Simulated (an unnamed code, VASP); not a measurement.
One calculation of NbZn3, two programs

```
Nb Zn
1.0
     3.85532    0.00000    0.00000
     0.00000    3.85532    0.00000
     0.00000    0.00000    3.93400
Nb Zn
1 3
Cartesian
  0.0000 0.0000 0.0000
  0.0000 1.9277 1.9670
  1.9277 0.0000 1.9670
  1.9277 1.9277 0.0000
```

Change from the starting cell: equal xx and yy strain of -2 %.

Alike in both runs: task single point; functional PBEsol; k mesh 10 × 10 × 10; occupations fermi-dirac, width 0.05 eV; no spin polarisation.

```csv
,VASP,unnamed code
version,VASP 6.6.1,unnamed code
potentials or method,"VASP PAW PBE potentials, release 64 (Nb_sv, Zn), cutoff 520 eV","all-electron LAPW, scalar-relativistic"
```

|  | VASP | unnamed code | unnamed code less VASP |
| --- | --- | --- | --- |
| pressure (GPa) | 0.0 | -0.4 | -0.33 |
| traceless stress, the component that is largest in VASP (GPa) | -1.66 | -1.65 | +0.002 |

VASP's potentials were made for PBE, not for PBEsol. The unnamed code ran all-electron here, and VASP with PAW potentials.

Cost of the runs:

|  | VASP | unnamed code |
| --- | --- | --- |
| wall time | not given | 147 s |
| run on | 1 core | 1 thread |
| processor | AMD EPYC 9R45 (Zen 5) | Arm Neoverse V1 |
| launch command | `mpirun -np 1 vasp_std > vasp.out` | `dft run input.yaml --threads 1 --pin off --max-ram 4096MiB --backend cpu --events-out ev --progress --plain --runs-dir out` |

Each time is that of a single run on a shared host, so it is rough. A time includes anything else that the run computed. The unnamed code was a development build.
